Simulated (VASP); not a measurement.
# Rb2PtAuF6 (Fm-3m) in VASP: single point with PBE

Aim: the single point of Rb2PtAuF6 with PBE.

Everything below comes from runs of VASP 6.6.1. Logs are shortened: lines on timing, memory, paths and dates and some standing lists are left out, and cuts for length are marked.

### Step 1. The cell of the first run

It takes space group Fm-3m (No. 225, cubic). Conventional cell: a = 9.055 Å, b = 9.055 Å, c = 9.055 Å, α = 90.00°, β = 90.00°, γ = 90.00°. Within 3.3 Å of Au (site symmetry m-3m) lie 6 F at 2.46 Å. Within 2.7 Å of Pt (site symmetry m-3m) lie 6 F at 2.06 Å. Rb (site symmetry -43m) has 12 F at 3.21 Å and 4 Au at 3.92 Å and 4 Pt at 3.92 Å within 4.2 Å. F (site symmetry 4mm) has 1 Pt at 2.06 Å and 1 Au at 2.46 Å within 2.7 Å.

### Step 2. Single point, PBE

Contents of INCAR:

```
SYSTEM = Rb2PtAuF6
PREC = Accurate ; ENCUT = 700
EDIFF = 1E-6 ; ISMEAR = 0
SIGMA = 0.0718 ; LREAL = .FALSE.
LASPH = .TRUE. ; NELM = 120
ALGO = Normal ; ISIF = 2
LWAVE = .FALSE. ; LCHARG = .TRUE.
GGA = PE ; LELF = .TRUE.
LVHAR = .TRUE. ; NBANDS = 60
GGA_COMPAT = .FALSE.
```

Contents of KPOINTS:

```
regular mesh
0
G
  5 5 5
  0 0 0
```

Contents of POSCAR:

```
Rb2PtAuF6
1.0
    0.0000000000      4.5275077071      4.5275077071
    4.5275077071      0.0000000000      4.5275077071
    4.5275077071      4.5275077071      0.0000000000
Au Pt Rb F
1 1 2 6
Direct
    0.5000000000      0.5000000000      0.5000000000
    0.0000000000      0.0000000000      0.0000000000
    0.2500000000      0.2500000000      0.2500000000
    0.7500000000      0.7500000000      0.7500000000
    0.7720386657      0.2279613343      0.2279613343
    0.2279613343      0.7720386657      0.2279613343
    0.2279613343      0.7720386657      0.7720386657
    0.7720386657      0.2279613343      0.7720386657
    0.2279613343      0.2279613343      0.7720386657
    0.7720386657      0.7720386657      0.2279613343
```

Potentials or basis: VASP PAW PBE potentials, release 64 (Au_sv_GW, Pt_sv_GW, Rb_sv, F).

Launch:

```sh
$ cat potpaw_PBE.64/Au_sv_GW/POTCAR potpaw_PBE.64/Pt_sv_GW/POTCAR potpaw_PBE.64/Rb_sv/POTCAR potpaw_PBE.64/F/POTCAR > POTCAR
$ mpirun -np 1 vasp_std > vasp.out
```

OUTCAR:

```text
SYSTEM = Rb2PtAuF6
   PREC = Accurate
   ENCUT = 700
   EDIFF = 1E-6
   ISMEAR = 0
   LREAL = .FALSE.
   LASPH = .TRUE.
   NELM = 120
   ISIF = 2
   GGA = PE

 ion  position               nearest neighbor table
   1  0.500  0.500  0.500-   5 2.46   6 2.46   7 2.46   8 2.46   9 2.46  10 2.46   3 3.92   3 3.92
                             3 3.92   4 3.92   3 3.92   4 3.92   4 3.92   4 3.92
   2  0.000  0.000  0.000-   5 2.06   6 2.06   7 2.06   8 2.06   9 2.06  10 2.06   4 3.92   4 3.92
                             3 3.92   4 3.92   4 3.92   3 3.92   3 3.92   3 3.92
   3  0.250  0.250  0.250-   5 3.21   8 3.21  10 3.21   6 3.21   7 3.21  10 3.21   7 3.21   8 3.21
                             9 3.21   5 3.21   6 3.21   9 3.21   1 3.92   2 3.92   2 3.92   2 3.92
   4  0.750  0.750  0.750-   7 3.21   8 3.21  10 3.21   5 3.21   6 3.21  10 3.21   5 3.21   8 3.21
                             9 3.21   6 3.21   7 3.21   9 3.21   2 3.92   1 3.92   1 3.92   2 3.92
   5  0.772  0.228  0.228-   2 2.06   1 2.46   4 3.21   4 3.21   3 3.21   3 3.21
   6  0.228  0.772  0.228-   2 2.06   1 2.46   4 3.21   4 3.21   3 3.21   3 3.21
   7  0.228  0.772  0.772-   2 2.06   1 2.46   4 3.21   4 3.21   3 3.21   3 3.21
   8  0.772  0.228  0.772-   2 2.06   1 2.46   4 3.21   4 3.21   3 3.21   3 3.21
   9  0.228  0.228  0.772-   2 2.06   1 2.46   4 3.21   4 3.21   3 3.21   3 3.21
  10  0.772  0.772  0.228-   2 2.06   1 2.46   4 3.21   4 3.21   3 3.21   3 3.21

  LATTYP: Found a face centered cubic cell.
 ALAT       =     9.0550154142

  Lattice vectors:

 A1 = (   0.0000000000,   4.5275077071,   4.5275077071)
 A2 = (   4.5275077071,   0.0000000000,   4.5275077071)
 A3 = (   4.5275077071,   4.5275077071,   0.0000000000)

Analysis of symmetry for initial positions (statically):
=====================================================================
 Subroutine PRICEL returns:
 Original cell was already a primitive cell.

 Routine SETGRP: Setting up the symmetry group for a
 face centered cubic supercell.

 Subroutine GETGRP returns: Found 48 space group operations
 (whereof 48 operations were pure point group operations)
 out of a pool of 48 trial point group operations.

The static configuration has the point symmetry O_h .

Analysis of symmetry for dynamics (positions and initial velocities):
=====================================================================
 Subroutine PRICEL returns:
 Original cell was already a primitive cell.

 Routine SETGRP: Setting up the symmetry group for a
 face centered cubic supercell.

 Subroutine GETGRP returns: Found 48 space group operations
 (whereof 48 operations were pure point group operations)
 out of a pool of 48 trial point group operations.

The dynamic configuration has the point symmetry O_h .

 Subroutine INISYM returns: Found 48 space group operations
 (whereof 48 operations are pure point group operations),
 and found     1 'primitive' translations

----------------------------------------------------------------------------------------

                                     Primitive cell

  volume of cell :     185.6127

  direct lattice vectors                    reciprocal lattice vectors
     0.000000000  4.527507707  4.527507707    -0.110436035  0.110436035  0.110436035
     4.527507707  0.000000000  4.527507707     0.110436035 -0.110436035  0.110436035
     4.527507707  4.527507707  0.000000000     0.110436035  0.110436035 -0.110436035

  length of vectors
     6.402862803  6.402862803  6.402862803     0.191280824  0.191280824  0.191280824

  position of ions in fractional coordinates (direct lattice)
     0.500000000  0.500000000  0.500000000
     0.000000000  0.000000000  0.000000000
     0.250000000  0.250000000  0.250000000
     0.750000000  0.750000000  0.750000000
     0.772038666  0.227961334  0.227961334
     0.227961334  0.772038666  0.227961334
     0.227961334  0.772038666  0.772038666
     0.772038666  0.227961334  0.772038666
     0.227961334  0.227961334  0.772038666
     0.772038666  0.772038666  0.227961334

  ion indices of the primitive-cell ions
   primitive index   ion index
                 1           1
                 2           2
                 3           3
                 4           4
                 5           5
                 6           6
                 7           7
                 8           8
                 9           9
                10          10

----------------------------------------------------------------------------------------

 KPOINTS: regular mesh

Automatic generation of k-mesh.
 Grid dimensions read from file:
 generate k-points for:    5    5    5

 Generating k-lattice:

  Cartesian coordinates                     Fractional coordinates (reciprocal lattice)
    -0.022087207  0.022087207  0.022087207     0.200000000  0.000000000  0.000000000
     0.022087207 -0.022087207  0.022087207     0.000000000  0.200000000  0.000000000
     0.022087207  0.022087207 -0.022087207     0.000000000  0.000000000  0.200000000

  Length of vectors
     0.038256165  0.038256165  0.038256165

  Shift w.r.t. Gamma in fractional coordinates (k-lattice)
     0.000000000  0.000000000  0.000000000

 Subroutine IBZKPT returns following result:
 ===========================================

 Found     10 irreducible k-points:

 Following reciprocal coordinates:
            Coordinates               Weight
  0.000000  0.000000  0.000000      1.000000
  0.200000  0.000000  0.000000      8.000000
  0.400000  0.000000  0.000000      8.000000
  0.200000  0.200000  0.000000      6.000000
  0.400000  0.200000  0.000000     24.000000
 -0.400000  0.200000  0.000000     24.000000
 -0.200000  0.200000  0.000000     12.000000
  0.400000  0.400000  0.000000      6.000000
 -0.400000  0.400000  0.000000     12.000000
 -0.400000  0.400000  0.200000     24.000000
   k-points           NKPTS =     10   k-points in BZ     NKDIM =     10   number of bands    NBANDS=     60
   number of dos      NEDOS =    301   number of ions     NIONS =     10
   total plane-waves  NPLWV = 175616
   dimension x,y,z NGX =    56 NGY =   56 NGZ =   56
   dimension x,y,z NGXF=   112 NGYF=  112 NGZF=  112
   ions per type =               1   1   2   6
   NGX,Y,Z   is equivalent  to a cutoff of  14.54, 14.54, 14.54 a.u.
   NGXF,Y,Z  is equivalent  to a cutoff of  29.08, 29.08, 29.08 a.u.
 SYSTEM =  Rb2PtAuF6
   PREC   = accura    normal or accurate (medium, high low for compatibility)
   ISTART =      0    job   : 0-new  1-cont  2-samecut
   ICHARG =      2    charge: 1-file 2-atom 10-const
   ISPIN  =      1    spin polarized calculation?
   LNONCOLLINEAR =      F non collinear calculations
   LSORBIT =      F    spin-orbit coupling
   LASPH  =      T    aspherical Exc in radial PAW
   ENCUT  =  700.0 eV  51.45 Ry    7.17 a.u.  13.81 13.81 13.81*2*pi/ulx,y,z
   NELM   =    120;   NELMIN=  2; NELMDL= -5     # of ELM steps
   EDIFF  = 0.1E-05   stopping-criterion for ELM
   LREAL  =      F    real-space projection
   EDIFFG = 0.1E-04   stopping-criterion for IOM
   NSW    =      0    number of steps for IOM
   IBRION =     -1    ionic relax: 0-MD 1-quasi-New 2-CG
   NFREE  =      0    steps in history (QN), initial steepest desc. (CG)
   ISIF   =      2    stress and relaxation
   ISYM   =      2    0-nonsym 1-usesym 2-fastsym
   POTIM  = 0.5000    time-step for ionic-motion
   TEBEG  =    0.0;   TEEND  =   0.0 temperature during run
   PSTRESS=    0.0 pullay stress
   NELECT =      97.0000    total number of electrons
   NUPDOWN=      -1.0000    fix difference up-down
   EMIN   =  10.00;   EMAX   =-10.00  energy-range for DOS
   EFERMI =   0.00;   METHOD = LEGACY
   ISMEAR =     0;   SIGMA  =   0.07  broadening in eV -4-tet -1-fermi 0-gaus
   EFERMI_NEDOS =   21; number of points for ismear=-14 and -15
   IALGO  =     38    algorithm
   IMIX   =      4    mixing-type and parameters
     AMIX     =   0.40;   BMIX     =  1.00
     AMIX_MAG =   1.60;   BMIX_MAG =  1.00
  volume/ion in A,a.u.               =      18.56       125.26
  Fermi-wavevector in a.u.,A,eV,Ry     =   1.318650  2.491887 23.658326  1.738838
  Thomas-Fermi vector in A             =   2.448605
   LORBIT       =      0    0 simple, 1 ext, 2 COOP (PROOUT), +10 PAW based schemes
   GGA     = PE    functional components
   LHFCALC =     F    Hartree Fock is set to
   AEXX    =    0.0000 exact exchange contribution
   IVDW    =     0    specifies the selected vdW correction
   LEPSILON=     F    determine dielectric tensor
   LRPA    =     F    only Hartree local field effects (RPA)
 non-spin polarized calculation
 Gauss-broadening in eV      SIGMA  =   0.07
  energy-cutoff  :      700.00
  volume of cell :      185.61
 maximum number of plane-waves:      7831
   NGX = 27   NGY = 27   NGZ = 27

 number of electron      96.9999970 magnetization

 Free energy of the ion-electron system (eV)
  ---------------------------------------------------
  ext. energy  EPLUGINS =         0.00000000
  ---------------------------------------------------
  free energy    TOTEN  =       -38.33151048 eV

  energy without entropy =      -38.32684505  energy(sigma->0) =      -38.32917777

 E-fermi :   1.5486     XC(G=0):  -9.0200

 val. band max:        1.4955039808   @ k =   0.4000   0.2000   0.0000
 cond. band min:       1.6923132829   @ k =  -0.4000   0.2000   0.0000
 fundamental gap:      0.1968093021
 Fermi energy:         1.5485879714

 k-point     1 :       0.0000    0.0000    0.0000
  band No.  band energies     occupation
      1    -102.2975      2.00000
      2     -97.8220      2.00000
      3     -53.7118      2.00000
      4     -53.7118      2.00000
      5     -53.7118      2.00000
      6     -51.9484      2.00000
[... 52 lines left out ...]
     59      10.0236      0.00000
     60      10.0778      0.00000

 k-point     2 :       0.2000    0.0000    0.0000
  band No.  band energies     occupation
      1    -102.2975      2.00000
      2     -97.8220      2.00000
      3     -53.7118      2.00000
      4     -53.7118      2.00000
      5     -53.7118      2.00000
      6     -51.9484      2.00000
[... 52 lines left out ...]
     59       9.5865      0.00000
     60       9.8899      0.00000

 k-point     3 :       0.4000    0.0000    0.0000
  band No.  band energies     occupation
      1    -102.2975      2.00000
      2     -97.8220      2.00000
      3     -53.7118      2.00000
      4     -53.7118      2.00000
      5     -53.7118      2.00000
      6     -51.9484      2.00000
[... 430 lines left out ...]
     59       9.5878      0.00000
     60       9.7021      0.00000

 k-point    10 :      -0.4000    0.4000    0.2000
  band No.  band energies     occupation
      1    -102.2975      2.00000
      2     -97.8220      2.00000
      3     -53.7118      2.00000
      4     -53.7118      2.00000
      5     -53.7118      2.00000
      6     -51.9484      2.00000
[... 52 lines left out ...]
     59       9.4410      0.00000
     60       9.8039      0.00000

------------------------ aborting loop because EDIFF is reached ----------------------------------------

  FORCE on cell =-STRESS in cart. coord.  units (eV):
  Direction    XX          YY          ZZ          XY          YZ          ZX
  --------------------------------------------------------------------------------------
  -------------------------------------------------------------------------------------
  Total       -0.2712615     -0.2712615     -0.2712615     -0.0000000      0.0000000     -0.0000000
  in kB       -2.3414838     -2.3414838     -2.3414838     -0.0000000      0.0000000     -0.0000000
  external PRESSURE =      -2.3414838 kB  Pullay stress =       0.0000000 kB

 VOLUME and BASIS-vectors are now :
 -----------------------------------------------------------------------------
  energy-cutoff  :      700.00
  volume of cell :      185.61
      direct lattice vectors                 reciprocal lattice vectors
     0.000000000  4.527507707  4.527507707    -0.110436035  0.110436035  0.110436035
     4.527507707  0.000000000  4.527507707     0.110436035 -0.110436035  0.110436035
     4.527507707  4.527507707  0.000000000     0.110436035  0.110436035 -0.110436035

 POSITION                                       TOTAL-FORCE (eV/Angst)
 -----------------------------------------------------------------------------------
      4.52751      4.52751      4.52751        -0.000000      0.000000     -0.000000
      0.00000      0.00000      0.00000        -0.000000      0.000000     -0.000000
      2.26375      2.26375      2.26375        -0.000000      0.000000     -0.000000
      6.79126      6.79126      6.79126         0.000000      0.000000     -0.000000
      2.06419      4.52751      4.52751         0.052475      0.000000     -0.000000
      4.52751      2.06419      4.52751        -0.000000      0.052475     -0.000000
      6.99082      4.52751      4.52751        -0.052475      0.000000     -0.000000
      4.52751      6.99082      4.52751        -0.000000     -0.052475     -0.000000
      4.52751      4.52751      2.06419        -0.000000      0.000000      0.052475
      4.52751      4.52751      6.99082        -0.000000      0.000000     -0.052475
 -----------------------------------------------------------------------------------
    total drift:                               -0.000000     -0.000000      0.000000

  FREE ENERGIE OF THE ION-ELECTRON SYSTEM (eV)
  ---------------------------------------------------
  free  energy   TOTEN  =       -38.3315104795 eV

  energy  without entropy=      -38.3268450532  energy(sigma->0) =      -38.32917777
```

Run time: 9.2 min. Hardware: 1 thread of Intel Xeon 6975P-C (Granite Rapids), shared host; peak memory 0.54 GiB.

What came out:

* Free energy: -38.3315 eV
* Pressure: -0.2 GPa
* Largest force: 0.052 eV/Å
* Band gap on the k mesh: zero (an odd number of electrons rules out a gap without spin polarisation)

Forces on the atoms (eV/Å):
```
Au   0.000  0.000  0.000
Pt   0.000  0.000  0.000
Rb   0.000  0.000  0.000
Rb   0.000  0.000  0.000
F    0.052  0.000  0.000
F    0.000  0.052  0.000
F   -0.052  0.000  0.000
F    0.000 -0.052  0.000
F    0.000  0.000  0.052
F    0.000  0.000 -0.052
```

Caveat: spin-orbit coupling is left out, which moves the levels of the heavy elements; an odd number of electrons without spin polarisation forces a metal; a magnetic or distorted state may lie lower.

The gap in the log of VASP goes by the Fermi energy; the results here count the filled bands.